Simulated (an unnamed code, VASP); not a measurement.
One calculation of CaV4Pd3O12, two programs

The input INCAR:

```
SYSTEM = CaV4Pd3O12
PREC = Accurate
ENCUT = 520
EDIFF = 1E-8
ISMEAR = -1
SIGMA = 0.05
LREAL = Auto
LASPH = .TRUE.
NELM = 150
ALGO = Normal
ISIF = 2
LWAVE = .FALSE.
LCHARG = .FALSE.
ISPIN = 2
MAGMOM = 0 1 1 1 1 0 0 0 0 0 0 0 0 0 0 0 0 0 0 0
LORBIT = 11
LMAXMIX = 4
GGA = PE
LEFG = .TRUE.
NBANDS = 102
KPAR = 4
```

File KPOINTS:

```
Automatic mesh
0
G
  7 7 7
  0 0 0
```

File POSCAR:

```
CaV4Pd3O12
1.0
   -3.7015850000      3.7015850000      3.7015850000
    3.7015850000     -3.7015850000      3.7015850000
    3.7015850000      3.7015850000     -3.7015850000
Ca V Pd O
1 4 3 12
Direct
    0.0000000000      0.0000000000      0.0000000000
    0.5000000000      0.5000000000      0.5000000000
    0.0000000000      0.0000000000      0.5000000000
    0.5000000000      0.0000000000      0.0000000000
    0.0000000000      0.5000000000      0.0000000000
    0.0000000000      0.5000000000      0.5000000000
    0.5000000000      0.0000000000      0.5000000000
    0.5000000000      0.5000000000      0.0000000000
    0.4803000000      0.1856000000      0.2947000000
    0.8909000000      0.1856000000      0.7053000000
    0.5197000000      0.8144000000      0.7053000000
    0.1091000000      0.8144000000      0.2947000000
    0.2947000000      0.4803000000      0.1856000000
    0.7053000000      0.8909000000      0.1856000000
    0.7053000000      0.5197000000      0.8144000000
    0.2947000000      0.1091000000      0.8144000000
    0.1856000000      0.2947000000      0.4803000000
    0.1856000000      0.7053000000      0.8909000000
    0.8144000000      0.7053000000      0.5197000000
    0.8144000000      0.2947000000      0.1091000000
```

Input for the unnamed code:

```yaml
crystal:
  lattice:
    - [-3.701585, 3.701585, 3.701585]
    - [3.701585, -3.701585, 3.701585]
    - [3.701585, 3.701585, -3.701585]
  atoms:
    - { symbol: Ca, position: [0.0, 0.0, 0.0] }
    - { symbol: V, position: [0.5, 0.5, 0.5], spin: 1.0 }
    - { symbol: V, position: [0.0, 0.0, 0.5], spin: 1.0 }
    - { symbol: V, position: [0.5, 0.0, 0.0], spin: 1.0 }
    - { symbol: V, position: [0.0, 0.5, 0.0], spin: 1.0 }
    - { symbol: Pd, position: [0.0, 0.5, 0.5] }
    - { symbol: Pd, position: [0.5, 0.0, 0.5] }
    - { symbol: Pd, position: [0.5, 0.5, 0.0] }
    - { symbol: O, position: [0.4803, 0.1856, 0.2947] }
    - { symbol: O, position: [0.8909, 0.1856, 0.7053] }
    - { symbol: O, position: [0.5197, 0.8144, 0.7053] }
    - { symbol: O, position: [0.1091, 0.8144, 0.2947] }
    - { symbol: O, position: [0.2947, 0.4803, 0.1856] }
    - { symbol: O, position: [0.7053, 0.8909, 0.1856] }
    - { symbol: O, position: [0.7053, 0.5197, 0.8144] }
    - { symbol: O, position: [0.2947, 0.1091, 0.8144] }
    - { symbol: O, position: [0.1856, 0.2947, 0.4803] }
    - { symbol: O, position: [0.1856, 0.7053, 0.8909] }
    - { symbol: O, position: [0.8144, 0.7053, 0.5197] }
    - { symbol: O, position: [0.8144, 0.2947, 0.1091] }
magnetization:
  spin_polarized: true
kpoints:
  mp_grid: { grid: [7, 7, 7] }
scf:
  occupations: { method: fermi_dirac, width: 0.05 }
hamiltonian:
  xc: pbe
  pseudopotentials: { kind: paw }
output:
  forces: true
  stress: true
  populations: true
  efg:
    quadrupole_moments_barn: { Ca: -0.0408, V: -0.052, Pd: 0.66, O: -0.02558 }
    contact_densities: true
```

Alike in both runs: task electric field gradients; functional PBE; k mesh 7 × 7 × 7; occupations fermi-dirac, width 0.05 eV; collinear spin.

|  | VASP | unnamed code |
| --- | --- | --- |
| version | VASP 6.6.1 | unnamed code |
| potentials or method | VASP PAW PBE potentials, release 64 (Ca_sv, V_sv, Pd, O) | plane-wave PAW, scalar-relativistic |
| plane-wave cutoff (eV) | 520 | 420 |
| valence electrons in the cell | 164 | 188 |

|  | VASP | unnamed code | unnamed code less VASP |
| --- | --- | --- | --- |
| pressure (GPa) | 3.7 | 4.3 | +0.51 |
| rms of the force components (eV/Å) | 0.113 | 0.073 | -0.0402 |
| net moment per atom (μB) | 0.00 | 0.20 | +0.200 |
| size of the moment on the site where the two differ most (μB) | 0.00 | 0.79 | +0.792 |
| size of Vzz on the site where it differs most (V/Å²) | 123.5 | 193.6 | +70.12 |

The net moments are unlike, so the other rows may belong to different states. Site moments also hang on the region over which each program counts them. Atom by atom the forces differ by 0.082 eV/Å (rms over components). VASP's potentials hold 164 valence electrons a cell and the unnamed code's 188, so a difference there can come from the potentials and not from the codes.

Cost of the runs:

- unnamed code: 126 s of wall time on 2 threads of an Intel Xeon at 2.5 GHz (Skylake/Cascade Lake), started by `dft run input.yaml --threads 2 --pin off --max-ram 5120MiB --backend cpu --events-out ev --progress --plain --runs-dir out`.

Each run was timed once on a shared host, so it is rough. A run may also have computed things that aren't shown. The unnamed code was a development build.
